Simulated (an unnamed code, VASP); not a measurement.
## One calculation of Cd, two programs

INCAR

```
PREC = Accurate
ENCUT = 520
EDIFF = 1E-8
ISMEAR = -1
SIGMA = 0.05
LREAL = False
LASPH = True
NELM = 60
ALGO = Normal
ISIF = 2
LWAVE = False
LCHARG = False
GGA = PE
LEFG = True
NBANDS = 19
```

The input KPOINTS:

```
regular mesh
0
Gamma
  14 14 7
```

Contents of POSCAR:

```
Cd
1.0
    2.9689096494      0.0000000000      0.0000000000
   -1.4844548246      2.5711511778      0.0000000000
    0.0000000000      0.0000000000      5.5988617326
Cd
2
Direct
    0.3333333333      0.6666666667      0.2500000000
    0.6666666667      0.3333333333      0.7500000000
```

Input for the unnamed code:

```yaml
crystal:
  lattice:
    - [2.9689096494, 0.0, 0.0]
    - [-1.4844548246, 2.5711511778, 0.0]
    - [0.0, 0.0, 5.5988617326]
  atoms:
    - { symbol: Cd, position: [0.3333333333, 0.6666666667, 0.25] }
    - { symbol: Cd, position: [0.6666666667, 0.3333333333, 0.75] }
kpoints:
  mp_grid: { grid: [14, 14, 7] }
scf:
  occupations: { method: fermi_dirac, width: 0.05 }
hamiltonian:
  xc: pbe
  pseudopotentials: { kind: all_electron, datasets: crystal }
output:
  forces: true
  stress: true
  eigenvalues: true
  efg: { contact_densities: true }
```

Change from the starting cell: volume scaled by 0.99, crystal datasets.

Alike in both runs: task electric field gradients; functional PBE; k mesh 14 × 14 × 7; occupations fermi-dirac, width 0.05 eV; no spin polarisation.

```csv
,VASP,unnamed code
version,VASP 6.6.1,unnamed code
potentials or method,"VASP PAW PBE potentials, release 64 (Cd), cutoff 520 eV","all-electron PAW with datasets made for the crystal, scalar-relativistic"
```

```csv
,VASP,unnamed code,unnamed code less VASP
pressure (GPa),4.0,3.6,-0.36
"traceless stress, the component that is largest in VASP (GPa)",-1.29,-1.13,+0.161
size of Vzz on the site where it differs most (V/Å²),83.3,78.7,-4.63
```

The unnamed code ran all-electron here, and VASP with PAW potentials.

Run times:

|  | unnamed code | VASP |
| --- | --- | --- |
| wall time | 11 s | not given |
| run on | 1 thread | 1 core |
| processor | Arm Neoverse V1 | Intel Xeon 8259CL |
| launch command | `dft run input.yaml --threads 1 --pin off --max-ram 3072MiB --backend cpu --events-out ev --progress --plain --runs-dir out` | `mpirun -np 1 vasp_std > vasp.out` |

Each run was timed once on a shared host, so it is rough. A time includes anything else that the run computed. The unnamed code was a development build.
